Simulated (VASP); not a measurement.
# MoS2: single point with PBEsol

Crystal: MoS2.

```
Mo S
1.0
     3.06754    0.00000    0.00000
    -1.53377    2.65657    0.00000
     0.00000    0.00000   11.33142
Mo S
2 4
Direct
  0.33333 0.66667 0.25000
  0.66667 0.33333 0.75000
  0.33333 0.66667 0.61167
  0.66667 0.33333 0.11167
  0.33333 0.66667 0.88833
  0.66667 0.33333 0.38833
```

```json
{
  "Program": "VASP 6.6.1",
  "Task": "single point",
  "Functional": "PBEsol",
  "Potentials or basis": "VASP PAW PBE potentials, release 64 (Mo_sv, S)",
  "Cutoff": "500 eV",
  "k mesh": "6 × 6 × 2",
  "Occupations": "gaussian, width 0.01 eV",
  "Spin": "no spin polarisation",
  "Dipole correction": "no",
  "Further INCAR settings": "ALGO = Normal; EDIFF = 1e-06; NBANDS = 35"
}
```

The pressure is 10.0 GPa, the largest force is 0.007 eV/Å and the band gap on the k mesh is 0.31 eV (least direct gap 1.68 eV).

Forces on the atoms (eV/Å):
```
Mo   0.000  0.000  0.000
Mo   0.000  0.000  0.000
S    0.000  0.000  0.007
S    0.000  0.000  0.007
S    0.000  0.000 -0.007
S    0.000  0.000 -0.007
```

Levels at points of the mesh, in eV from the valence-band top:
```csv
k point,band 23,band 24,band 25,band 26,band 27,band 28,band 29,band 30
"(0.00, 0.00, 0.00)",-2.32,-1.91,-0.77,0.00,1.97,1.97,1.98,1.98
"(0.50, 0.00, 0.00)",-2.13,-1.96,-1.68,-1.54,1.62,1.73,1.83,2.44
"(0.00, 0.00, 0.50)",-2.39,-2.39,-0.22,-0.22,1.95,1.95,1.95,1.95
"(0.50, 0.00, 0.50)",-1.84,-1.84,-1.79,-1.79,1.66,1.66,2.17,2.17
```

It took 71 s on 1 thread of Intel Xeon 8481C, on a shared host, peak memory 0.21 GiB.

Caveat: the cell stands under pressure; the PAW data sets were made with another functional, which shifts forces and pressure a little. A k mesh can miss the band edges.
